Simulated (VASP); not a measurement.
# SiB2 (C2/m) in VASP: a series of runs

Runs on SiB2. Level: PBE. Tasks: single point.

Everything below comes from runs of VASP 6.6.1. Logs are shortened: lines on timing, memory, paths and dates and some standing lists are left out, and cuts for length are marked.

## 1. The cell of the first run

Symmetry: C2/m, No. 12, monoclinic system. Conventional cell: a = 10.170 Å, b = 4.792 Å, c = 5.734 Å, α = 90.00°, β = 121.64°, γ = 90.00°. Within 3.0 Å of Si (site symmetry 1) lie 6 B at 2.14 to 2.99 Å and 4 Si at 2.37 to 2.87 Å. Within 2.3 Å of B (site symmetry m) lie 5 B at 1.76 to 1.97 Å and 2 Si at 2.20 Å. Within 2.3 Å of B (site symmetry 1) lie 4 B at 1.76 to 1.88 Å and 2 Si at 2.14 to 2.16 Å. Within 2.4 Å of B (site symmetry m) lie 4 B at 1.77 to 1.97 Å and 2 Si at 2.16 Å.

## 2. Single point, PBE

File INCAR:

```
PREC = Accurate
ENCUT = 520
EDIFF = 1E-7
ISMEAR = 0
SIGMA = 0.2
LREAL = False
LASPH = True
NELM = 100
ALGO = Normal
ISIF = 2
LWAVE = False
LCHARG = True
GGA = PE
LELF = True
LVHAR = True
NBANDS = 32
```

File KPOINTS:

```
regular mesh
0
Gamma
  4 4 4
```

File POSCAR:

```
SiB2
1.0
    5.0814532677     -2.3959680038      0.1950615144
    5.0814532677      2.3959680038      0.1950615144
   -3.1933151020      0.0000000000      4.7628002492
Si B
4 8
Direct
    0.6163965284      0.1220941143      0.7240720743
    0.3836034716      0.8779058857      0.2759279257
    0.8779058857      0.3836034716      0.2759279257
    0.1220941143      0.6163965284      0.7240720743
    0.2095786658      0.2095786658      0.0521478519
    0.8002586155      0.4267368515      0.8913881767
    0.4267368515      0.8002586155      0.8913881767
    0.7904213342      0.7904213342      0.9478521481
    0.1997413845      0.5732631485      0.1086118233
    0.5732631485      0.1997413845      0.1086118233
    0.0289608800      0.0289608800      0.6753561559
    0.9710391200      0.9710391200      0.3246438441
```

Potentials or basis: VASP PAW PBE potentials, release 64 (Si, B).

The run is started by

```console
$ cat potpaw_PBE.64/Si/POTCAR potpaw_PBE.64/B/POTCAR > POTCAR
$ mpirun -np 1 vasp_std > vasp.out
```

OUTCAR:

```text
PREC = Accurate
   ENCUT = 520
   EDIFF = 1E-7
   ISMEAR = 0
   LREAL = False
   LASPH = True
   NELM = 100
   ISIF = 2
   GGA = PE

 ion  position               nearest neighbor table
   1  0.616  0.122  0.724-  10 2.14  11 2.16   6 2.16   8 2.20   4 2.37   4 2.42   2 2.44   3 2.87

   2  0.384  0.878  0.276-   7 2.14  12 2.16   9 2.16   5 2.20   3 2.37   3 2.42   1 2.44   4 2.87

   3  0.878  0.384  0.276-   6 2.14  12 2.16  10 2.16   5 2.20   2 2.37   2 2.42   4 2.44   1 2.87

   4  0.122  0.616  0.724-   9 2.14  11 2.16   7 2.16   8 2.20   1 2.37   1 2.42   3 2.44   2 2.87

   5  0.210  0.210  0.052-   6 1.76   7 1.76   9 1.88  10 1.88  11 1.97   3 2.20   2 2.20
   6  0.800  0.427  0.891-   5 1.76   7 1.79  11 1.85   8 1.88   3 2.14   1 2.16
   7  0.427  0.800  0.891-   5 1.76   6 1.79  11 1.85   8 1.88   2 2.14   4 2.16
   8  0.790  0.790  0.948-   9 1.76  10 1.76   6 1.88   7 1.88  12 1.97   4 2.20   1 2.20
   9  0.200  0.573  0.109-   8 1.76  10 1.79  12 1.85   5 1.88   4 2.14   2 2.16
  10  0.573  0.200  0.109-   8 1.76   9 1.79  12 1.85   5 1.88   1 2.14   3 2.16
  11  0.029  0.029  0.675-  12 1.77   7 1.85   6 1.85   5 1.97   1 2.16   4 2.16
  12  0.971  0.971  0.325-  11 1.77  10 1.85   9 1.85   8 1.97   2 2.16   3 2.16

  LATTYP: Found a base centered monoclinic cell.
 ALAT       =    10.1703915964
 B/A-ratio  =     0.4711653393
 C/A-ratio  =     0.5638171960
 COS(beta)  =    -0.5246151564

  Lattice vectors:

 A1 = (   5.0814532677,  -2.3959680038,   0.1950615144)
 A2 = (   5.0814532677,   2.3959680038,   0.1950615144)
 A3 = (  -3.1933151020,   0.0000000000,   4.7628002492)

Analysis of symmetry for initial positions (statically):
=====================================================================
 Subroutine PRICEL returns:
 Original cell was already a primitive cell.

 Routine SETGRP: Setting up the symmetry group for a
 base centered monoclinic supercell.

 Subroutine GETGRP returns: Found  4 space group operations
 (whereof  4 operations were pure point group operations)
 out of a pool of  4 trial point group operations.

The static configuration has the point symmetry C_2h.

Analysis of symmetry for dynamics (positions and initial velocities):
=====================================================================
 Subroutine PRICEL returns:
 Original cell was already a primitive cell.

 Routine SETGRP: Setting up the symmetry group for a
 base centered monoclinic supercell.

 Subroutine GETGRP returns: Found  4 space group operations
 (whereof  4 operations were pure point group operations)
 out of a pool of  4 trial point group operations.

The dynamic configuration has the point symmetry C_2h.

 Subroutine INISYM returns: Found  4 space group operations
 (whereof  4 operations are pure point group operations),
 and found     1 'primitive' translations

----------------------------------------------------------------------------------------

                                     Primitive cell

  volume of cell :     118.9590

  direct lattice vectors                    reciprocal lattice vectors
     5.081453268 -2.395968004  0.195061514     0.095928117 -0.208683922  0.064316933
     5.081453268  2.395968004  0.195061514     0.095928117  0.208683922  0.064316933
    -3.193315102  0.000000000  4.762800249    -0.007857514  0.000000000  0.204692289

  length of vectors
     5.621376965  5.621376965  5.734241672     0.238511741  0.238511741  0.204843046

  position of ions in fractional coordinates (direct lattice)
     0.616396528  0.122094114  0.724072074
     0.383603472  0.877905886  0.275927926
     0.877905886  0.383603472  0.275927926
     0.122094114  0.616396528  0.724072074
     0.209578666  0.209578666  0.052147852
     0.800258615  0.426736852  0.891388177
     0.426736852  0.800258615  0.891388177
     0.790421334  0.790421334  0.947852148
     0.199741385  0.573263148  0.108611823
     0.573263148  0.199741385  0.108611823
     0.028960880  0.028960880  0.675356156
     0.971039120  0.971039120  0.324643844

  ion indices of the primitive-cell ions
   primitive index   ion index
                 1           1
                 2           2
                 3           3
                 4           4
                 5           5
                 6           6
                 7           7
                 8           8
                 9           9
                10          10
                11          11
                12          12

----------------------------------------------------------------------------------------

 KPOINTS: regular mesh

Automatic generation of k-mesh.
 Grid dimensions read from file:
 generate k-points for:    4    4    4

 Generating k-lattice:

  Cartesian coordinates                     Fractional coordinates (reciprocal lattice)
     0.023982029 -0.052170980  0.016079233     0.250000000  0.000000000  0.000000000
     0.023982029  0.052170980  0.016079233     0.000000000  0.250000000  0.000000000
    -0.001964378  0.000000000  0.051173072    -0.000000000 -0.000000000  0.250000000

  Length of vectors
     0.059627935  0.059627935  0.051210762

  Shift w.r.t. Gamma in fractional coordinates (k-lattice)
     0.000000000  0.000000000  0.000000000

 Subroutine IBZKPT returns following result:
 ===========================================

 Found     24 irreducible k-points:

 Following reciprocal coordinates:
            Coordinates               Weight
  0.000000  0.000000  0.000000      1.000000
  0.250000 -0.000000 -0.000000      4.000000
  0.500000 -0.000000 -0.000000      2.000000
  0.250000  0.250000 -0.000000      2.000000
  0.500000  0.250000 -0.000000      4.000000
 -0.250000  0.250000  0.000000      2.000000
[... 16 lines left out ...]
 -0.250000  0.250000  0.500000      2.000000
  0.500000  0.500000  0.500000      1.000000
   k-points           NKPTS =     24   k-points in BZ     NKDIM =     24   number of bands    NBANDS=     32
   number of dos      NEDOS =    301   number of ions     NIONS =     12
   total plane-waves  NPLWV =  84672
   dimension x,y,z NGX =    42 NGY =   42 NGZ =   48
   dimension x,y,z NGXF=    84 NGYF=   84 NGZF=   96
   ions per type =               4   8
   NGX,Y,Z   is equivalent  to a cutoff of  12.42, 12.42, 13.92 a.u.
   NGXF,Y,Z  is equivalent  to a cutoff of  24.84, 24.84, 27.83 a.u.
 SYSTEM =  unknown system
   PREC   = accura    normal or accurate (medium, high low for compatibility)
   ISTART =      0    job   : 0-new  1-cont  2-samecut
   ICHARG =      2    charge: 1-file 2-atom 10-const
   ISPIN  =      1    spin polarized calculation?
   LNONCOLLINEAR =      F non collinear calculations
   LSORBIT =      F    spin-orbit coupling
   LASPH  =      T    aspherical Exc in radial PAW
   ENCUT  =  520.0 eV  38.22 Ry    6.18 a.u.  10.45 10.45 10.66*2*pi/ulx,y,z
   NELM   =    100;   NELMIN=  2; NELMDL= -5     # of ELM steps
   EDIFF  = 0.1E-06   stopping-criterion for ELM
   LREAL  =      F    real-space projection
   EDIFFG = 0.1E-05   stopping-criterion for IOM
   NSW    =      0    number of steps for IOM
   IBRION =     -1    ionic relax: 0-MD 1-quasi-New 2-CG
   NFREE  =      0    steps in history (QN), initial steepest desc. (CG)
   ISIF   =      2    stress and relaxation
   ISYM   =      2    0-nonsym 1-usesym 2-fastsym
   POTIM  = 0.5000    time-step for ionic-motion
   TEBEG  =    0.0;   TEEND  =   0.0 temperature during run
   PSTRESS=    0.0 pullay stress
   NELECT =      40.0000    total number of electrons
   NUPDOWN=      -1.0000    fix difference up-down
   EMIN   =  10.00;   EMAX   =-10.00  energy-range for DOS
   EFERMI =   0.00;   METHOD = LEGACY
   ISMEAR =     0;   SIGMA  =   0.20  broadening in eV -4-tet -1-fermi 0-gaus
   EFERMI_NEDOS =   21; number of points for ismear=-14 and -15
   IALGO  =     38    algorithm
   IMIX   =      4    mixing-type and parameters
     AMIX     =   0.40;   BMIX     =  1.00
     AMIX_MAG =   1.60;   BMIX_MAG =  1.00
  volume/ion in A,a.u.               =       9.91        66.90
  Fermi-wavevector in a.u.,A,eV,Ry     =   1.138402  2.151268 17.632596  1.295959
  Thomas-Fermi vector in A             =   2.275107
   LORBIT       =      0    0 simple, 1 ext, 2 COOP (PROOUT), +10 PAW based schemes
   GGA     = PE    functional components
   LHFCALC =     F    Hartree Fock is set to
   AEXX    =    0.0000 exact exchange contribution
   IVDW    =     0    specifies the selected vdW correction
   LEPSILON=     F    determine dielectric tensor
   LRPA    =     F    only Hartree local field effects (RPA)
 non-spin polarized calculation
 Gauss-broadening in eV      SIGMA  =   0.20
  energy-cutoff  :      520.00
  volume of cell :      118.96
 maximum number of plane-waves:      3224
 NGX is ok and might be reduce to    42

 number of electron      40.0000000 magnetization

 Free energy of the ion-electron system (eV)
  ---------------------------------------------------
  ext. energy  EPLUGINS =         0.00000000
  ---------------------------------------------------
  free energy    TOTEN  =       -70.00647747 eV

  energy without entropy =      -69.96848543  energy(sigma->0) =      -69.98748145

 E-fermi :   8.3882     XC(G=0): -11.1849

 val. band max:        8.3591398157   @ k =  -0.2500   0.0000   0.2500
 cond. band min:       8.3948304873   @ k =   0.5000   0.5000   0.5000
 fundamental gap:      0.0356906716
 Fermi energy:         8.3881571511

 k-point     1 :       0.0000    0.0000    0.0000
  band No.  band energies     occupation
      1      -7.5904      2.00000
      2      -3.2858      2.00000
      3      -2.5762      2.00000
      4      -2.1987      2.00000
      5      -1.2095      2.00000
      6      -0.9272      2.00000
[... 24 lines left out ...]
     31      14.0222      0.00000
     32      14.2014      0.00000
[... 774 lines left out ...]
      2      -6.0891      2.00000
      3      -2.9522      2.00000
      4      -2.0529      2.00000
      5      -1.8197      2.00000
      6      -1.5031      2.00000
[... 24 lines left out ...]
     31      13.3993      0.00000
     32      13.5453      0.00000

------------------------ aborting loop because EDIFF is reached ----------------------------------------

  FORCE on cell =-STRESS in cart. coord.  units (eV):
  Direction    XX          YY          ZZ          XY          YZ          ZX
  --------------------------------------------------------------------------------------
  -------------------------------------------------------------------------------------
  Total       -0.0851990     -0.1040815     -0.3124601      0.0000000      0.0000000     -0.1578649
  in kB       -1.1474871     -1.4018013     -4.2083098      0.0000000      0.0000000     -2.1261739
  external PRESSURE =      -2.2525327 kB  Pullay stress =       0.0000000 kB

 VOLUME and BASIS-vectors are now :
 -----------------------------------------------------------------------------
  energy-cutoff  :      520.00
  volume of cell :      118.96
      direct lattice vectors                 reciprocal lattice vectors
     5.081453268 -2.395968004  0.195061514     0.095928117 -0.208683922  0.064316933
     5.081453268  2.395968004  0.195061514     0.095928117  0.208683922  0.064316933
    -3.193315102  0.000000000  4.762800249    -0.007857514  0.000000000  0.204692289

 POSITION                                       TOTAL-FORCE (eV/Angst)
 -----------------------------------------------------------------------------------
      1.44042     -1.18433      3.59266        -0.013474     -0.017073     -0.050292
      5.52918      1.18433      1.56026         0.013474      0.017073      0.050292
      5.52918     -1.18433      1.56026         0.013474     -0.017073      0.050292
      1.44042      1.18433      3.59266        -0.013474      0.017073     -0.050292
      1.96340      0.00000      0.33013        -0.038902      0.000000     -0.045279
      3.38844     -0.89495      4.48484        -0.012212      0.008161      0.017040
      3.38844      0.89495      4.48484        -0.012212     -0.008161      0.017040
      5.00619      0.00000      4.82279         0.038902      0.000000      0.045279
      3.58115      0.89495      0.66808         0.012212     -0.008161     -0.017040
      3.58115     -0.89495      0.66808         0.012212      0.008161     -0.017040
     -1.86230      0.00000      3.22788         0.000045      0.000000      0.017038
      8.83189      0.00000      1.92504        -0.000045      0.000000     -0.017038
 -----------------------------------------------------------------------------------
    total drift:                                0.000000     -0.000000     -0.000000

  FREE ENERGIE OF THE ION-ELECTRON SYSTEM (eV)
  ---------------------------------------------------
  free  energy   TOTEN  =       -70.0064774702 eV

  energy  without entropy=      -69.9684854275  energy(sigma->0) =      -69.98748145
```

It took 2.6 min on 1 thread of AMD EPYC 7R13 (Zen 3), shared host; peak memory 0.27 GiB.

Results:

* Free energy: -70.0065 eV
* Pressure: -0.2 GPa
* Largest force: 0.060 eV/Å
* Band gap on the k mesh: zero (bands 20 and 21 overlap by 1.33 eV)

Forces in eV/Å, atoms in the order of the input:
```
Si  -0.013 -0.017 -0.050
Si   0.013  0.017  0.050
Si   0.013 -0.017  0.050
Si  -0.013  0.017 -0.050
B   -0.039  0.000 -0.045
B   -0.012  0.008  0.017
B   -0.012 -0.008  0.017
B    0.039  0.000  0.045
B    0.012 -0.008 -0.017
B    0.012  0.008 -0.017
B    0.000  0.000  0.017
B    0.000  0.000 -0.017
```

Caveat: the k points lie up to 0.37 Å⁻¹ apart, too coarse for converged energies and pressures of a metal.

## 3. Single point, PBE

INCAR is that of step 2.

KPOINTS is that of step 2.

POSCAR is that of step 2.

Potentials or basis: VASP PAW PBE potentials, release 64 (Si, B).

The run is started by

```console
$ cat potpaw_PBE.64/Si/POTCAR potpaw_PBE.64/B/POTCAR > POTCAR
$ mpirun -np 1 vasp_std > vasp.out
```

OUTCAR:

```text
PREC = Accurate
   ENCUT = 520
   EDIFF = 1E-7
   ISMEAR = 0
   LREAL = False
   LASPH = True
   NELM = 100
   ISIF = 2
   GGA = PE

 ion  position               nearest neighbor table
   1  0.616  0.122  0.724-  10 2.14  11 2.16   6 2.16   8 2.20   4 2.37   4 2.42   2 2.44   3 2.87

   2  0.384  0.878  0.276-   7 2.14  12 2.16   9 2.16   5 2.20   3 2.37   3 2.42   1 2.44   4 2.87

   3  0.878  0.384  0.276-   6 2.14  12 2.16  10 2.16   5 2.20   2 2.37   2 2.42   4 2.44   1 2.87

   4  0.122  0.616  0.724-   9 2.14  11 2.16   7 2.16   8 2.20   1 2.37   1 2.42   3 2.44   2 2.87

   5  0.210  0.210  0.052-   6 1.76   7 1.76   9 1.88  10 1.88  11 1.97   3 2.20   2 2.20
   6  0.800  0.427  0.891-   5 1.76   7 1.79  11 1.85   8 1.88   3 2.14   1 2.16
   7  0.427  0.800  0.891-   5 1.76   6 1.79  11 1.85   8 1.88   2 2.14   4 2.16
   8  0.790  0.790  0.948-   9 1.76  10 1.76   6 1.88   7 1.88  12 1.97   4 2.20   1 2.20
   9  0.200  0.573  0.109-   8 1.76  10 1.79  12 1.85   5 1.88   4 2.14   2 2.16
  10  0.573  0.200  0.109-   8 1.76   9 1.79  12 1.85   5 1.88   1 2.14   3 2.16
  11  0.029  0.029  0.675-  12 1.77   7 1.85   6 1.85   5 1.97   1 2.16   4 2.16
[... 1054 lines left out ...]

------------------------ aborting loop because EDIFF is reached ----------------------------------------

  FORCE on cell =-STRESS in cart. coord.  units (eV):
  Direction    XX          YY          ZZ          XY          YZ          ZX
  --------------------------------------------------------------------------------------
  -------------------------------------------------------------------------------------
  Total       -0.0851990     -0.1040815     -0.3124601      0.0000000      0.0000000     -0.1578649
  in kB       -1.1474871     -1.4018013     -4.2083098      0.0000000      0.0000000     -2.1261739
  external PRESSURE =      -2.2525327 kB  Pullay stress =       0.0000000 kB

 VOLUME and BASIS-vectors are now :
 -----------------------------------------------------------------------------
  energy-cutoff  :      520.00
  volume of cell :      118.96
      direct lattice vectors                 reciprocal lattice vectors
     5.081453268 -2.395968004  0.195061514     0.095928117 -0.208683922  0.064316933
     5.081453268  2.395968004  0.195061514     0.095928117  0.208683922  0.064316933
    -3.193315102  0.000000000  4.762800249    -0.007857514  0.000000000  0.204692289

 POSITION                                       TOTAL-FORCE (eV/Angst)
 -----------------------------------------------------------------------------------
      1.44042     -1.18433      3.59266        -0.013474     -0.017073     -0.050292
      5.52918      1.18433      1.56026         0.013474      0.017073      0.050292
      5.52918     -1.18433      1.56026         0.013474     -0.017073      0.050292
      1.44042      1.18433      3.59266        -0.013474      0.017073     -0.050292
      1.96340      0.00000      0.33013        -0.038902      0.000000     -0.045279
      3.38844     -0.89495      4.48484        -0.012212      0.008161      0.017040
      3.38844      0.89495      4.48484        -0.012212     -0.008161      0.017040
      5.00619      0.00000      4.82279         0.038902      0.000000      0.045279
      3.58115      0.89495      0.66808         0.012212     -0.008161     -0.017040
      3.58115     -0.89495      0.66808         0.012212      0.008161     -0.017040
     -1.86230      0.00000      3.22788         0.000045      0.000000      0.017038
      8.83189      0.00000      1.92504        -0.000045      0.000000     -0.017038
 -----------------------------------------------------------------------------------
    total drift:                                0.000000     -0.000000     -0.000000

  FREE ENERGIE OF THE ION-ELECTRON SYSTEM (eV)
  ---------------------------------------------------
  free  energy   TOTEN  =       -70.0064774702 eV

  energy  without entropy=      -69.9684854275  energy(sigma->0) =      -69.98748145
```

Wall time 2.4 min (1 thread of Oxide Virtual Turin-like, shared host); peak memory 0.25 GiB.

What came out:

```yaml
Free_energy: -70.0065 eV
Pressure: -0.2 GPa
Largest_force: 0.060 eV/Å
Band_gap_on_the_k_mesh: zero (bands 20 and 21 overlap by 1.33 eV)
```

Forces in eV/Å, atoms in the order of the input:
```
Si  -0.013 -0.017 -0.050
Si   0.013  0.017  0.050
Si   0.013 -0.017  0.050
Si  -0.013  0.017 -0.050
B   -0.039  0.000 -0.045
B   -0.012  0.008  0.017
B   -0.012 -0.008  0.017
B    0.039  0.000  0.045
B    0.012 -0.008 -0.017
B    0.012  0.008 -0.017
B    0.000  0.000  0.017
B    0.000  0.000 -0.017
```

Stress tensor (GPa, compression positive):
```
-0.11  0.00 -0.21
 0.00 -0.14  0.00
-0.21  0.00 -0.42
```

Levels at points of the mesh, in eV from the Fermi level:
| k point | band 18 | band 19 | band 20 | band 21 | band 22 | band 23 |
| --- | --- | --- | --- | --- | --- | --- |
| (0.00, 0.00, 0.00) | -0.97 | -0.50 | -0.46 | 0.50 | 0.58 | 2.73 |
| (0.50, 0.00, 0.00) | -1.59 | -0.99 | -0.38 | 1.20 | 1.35 | 1.84 |
| (0.50, 0.50, 0.00) | -3.33 | -2.38 | -1.64 | -0.56 | 0.36 | 1.30 |
| (0.00, 0.00, 0.50) | -2.74 | -1.74 | -0.18 | 0.01 | 0.29 | 1.29 |
| (0.50, 0.00, 0.50) | -2.05 | -0.92 | 0.26 | 0.34 | 0.91 | 1.68 |
| (0.50, 0.50, 0.50) | -2.04 | -1.24 | -0.06 | 0.01 | 0.45 | 1.88 |

Caveat: the k points lie up to 0.37 Å⁻¹ apart, too coarse for converged energies and pressures of a metal.

The gap in the log of VASP goes by the Fermi energy; the results here count the filled bands.